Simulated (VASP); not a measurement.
Input of a VASP 6.6.1 run:

INCAR

```
PREC = Accurate ; ENCUT = 520
EDIFF = 1E-6 ; ISMEAR = -1
SIGMA = 0.05 ; LREAL = F
LASPH = T ; NELM = 150
ALGO = Normal ; ISIF = 2
LWAVE = F ; LCHARG = T
LMAXMIX = 4 ; LDAU = T
LDAUTYPE = 2 ; LDAUL = 2 -1
LDAUU = 1 0 ; LDAUJ = 0 0
LDAUPRINT = 1 ; GGA = PS
LELF = T ; LVHAR = T
NBANDS = 43
```

Contents of KPOINTS:

```
Automatic mesh
0
Gamma
  7 7 4
```

Contents of POSCAR:

```
Si2W
1.0
    4.6168523821      0.0000000000      0.0000000000
   -2.3084261911      3.9983114484      0.0000000000
    0.0000000000      0.0000000000      6.6532220000
W Si
3 6
Direct
    0.5000000000      0.0000000000      0.5000000000
    0.5000000000      0.5000000000      0.8333333333
    0.0000000000      0.5000000000      0.1666666667
    0.3272520000      0.1636260000      0.1666666667
    0.8363740000      0.1636260000      0.8333333333
    0.1636260000      0.3272520000      0.5000000000
    0.6727480000      0.8363740000      0.1666666667
    0.1636260000      0.8363740000      0.8333333333
    0.8363740000      0.6727480000      0.5000000000
```

Potentials or basis: VASP PAW PBE potentials, release 64 (W_sv, Si).

The run is started by

```sh
$ cat potpaw_PBE.64/W_sv/POTCAR potpaw_PBE.64/Si/POTCAR > POTCAR
$ mpirun -np 1 vasp_std > vasp.out
```

**Question.** Predict the pressure.

**Answer.** -4.5 GPa.

**Question.** Predict the largest force.

**Answer.** 0.015 eV/Å.

**Question.** Predict the band gap on the k mesh.

**Answer.** 0.27 eV (least direct gap 0.73 eV).

Eigenvalues of the final occupation matrices:
| site | spin | trace | eigenvalues |
| --- | --- | --- | --- |
| site 1 d | 1 | 1.83 | 0.29 0.34 0.38 0.39 0.44 |
| site 1 d | 2 | 1.83 | 0.29 0.34 0.38 0.39 0.44 |
| site 2 d | 1 | 1.83 | 0.29 0.34 0.38 0.38 0.44 |
| site 2 d | 2 | 1.83 | 0.29 0.34 0.38 0.38 0.44 |
| site 3 d | 1 | 1.83 | 0.29 0.34 0.38 0.38 0.44 |
| site 3 d | 2 | 1.83 | 0.29 0.34 0.38 0.38 0.44 |

Caveat: the cell stands under tension; the PAW data sets were made with another functional, which shifts forces and pressure a little; spin-orbit coupling is left out, which moves the levels of the heavy elements; the U is typed as a test and isn't derived for this compound. A k mesh can miss the band edges.

Run time: the PBEsol+U single point behind this (9 atoms in its input) took 65 s of wall time on one MPI rank of Intel Xeon 6975P-C (Granite Rapids). The host was shared, so the time is rough.
